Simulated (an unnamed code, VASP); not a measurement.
**GdB: VASP beside the unnamed code**

The input INCAR:

```
PREC = Accurate ; ENCUT = 520
EDIFF = 1E-6 ; ISMEAR = 0
SIGMA = 0.05 ; LREAL = F
LASPH = T ; NELM = 150
ALGO = Normal ; ISIF = 2
LWAVE = F ; LCHARG = F
LMAXMIX = 6 ; LDAU = T
LDAUTYPE = 2 ; LDAUL = 3 -1
LDAUU = 6 0 ; LDAUJ = 0 0
LDAUPRINT = 1 ; GGA = PE
NBANDS = 18
```

The input KPOINTS:

```
Automatic mesh
0
Gamma
  10 10 10
```

The input POSCAR:

```
GdB
1.0
    0.0000000000      2.7100395359      2.7100395359
    2.7100395359      0.0000000000      2.7100395359
    2.7100395359      2.7100395359      0.0000000000
Gd B
1 1
Direct
    0.5000000000      0.5000000000      0.5000000000
    0.0000000000      0.0000000000      0.0000000000
```

Input for the unnamed code:

```yaml
crystal:
  lattice:
    - [0.0, 2.7100395359, 2.7100395359]
    - [2.7100395359, 0.0, 2.7100395359]
    - [2.7100395359, 2.7100395359, 0.0]
  atoms:
    - { symbol: Gd, position: [0.5, 0.5, 0.5] }
    - { symbol: B, position: [0.0, 0.0, 0.0] }
basis:
  ecutwfc: 420
  ecutrho_ratio: 4
kpoints:
  mp_grid: { grid: [10, 10, 10] }
hamiltonian:
  xc: pbe
  hubbard: { sites: [{ species: Gd, l: f, u_eff: 6.0 }] }
scf:
  occupations: { method: gaussian, width: 0.05 }
output:
  forces: true
  stress: true
  eigenvalues: true
  populations: true
  hubbard: { sites: [{ species: Gd, l: f }] }
```

Alike in both runs: task single point; functional PBE; k mesh 10 × 10 × 10; occupations gaussian, width 0.05 eV; no spin polarisation; Hubbard terms Gd f U = 6.0 eV.

```csv
,VASP,unnamed code
version,VASP 6.6.1,unnamed code
potentials or method,"VASP PAW PBE potentials, release 64 (Gd, B)","scalar-relativistic, plane waves, PAW"
plane-wave cutoff (eV),520,420
valence electrons in the cell,21,21
```

The unnamed code gave:

- gap on the k mesh at the Fermi level (eV): none
- pressure (GPa): -3.5

What did VASP give for the same quantities?

gap on the k mesh at the Fermi level (eV): none; pressure (GPa): -3.6.

The programs project onto different local orbitals, so the same U acts differently, and such runs can settle in different states. A gap of «none» marks a metal or a gap that the smearing closes. The unnamed code's warnings: filled band counts differ across k points.

Spin-orbit coupling is off throughout.

Run times:

- unnamed code: 3.7 s of wall time on 2 threads of an Arm Neoverse V2, started by `dft run input.yaml --threads 2 --pin off --max-ram 2662MiB --backend cpu --events-out ev --progress --plain --runs-dir out`.

Each time is that of a single run on a shared host, so it is rough. A run may also have computed things that aren't shown. The unnamed code was a development build. These times show the scale of the cost.
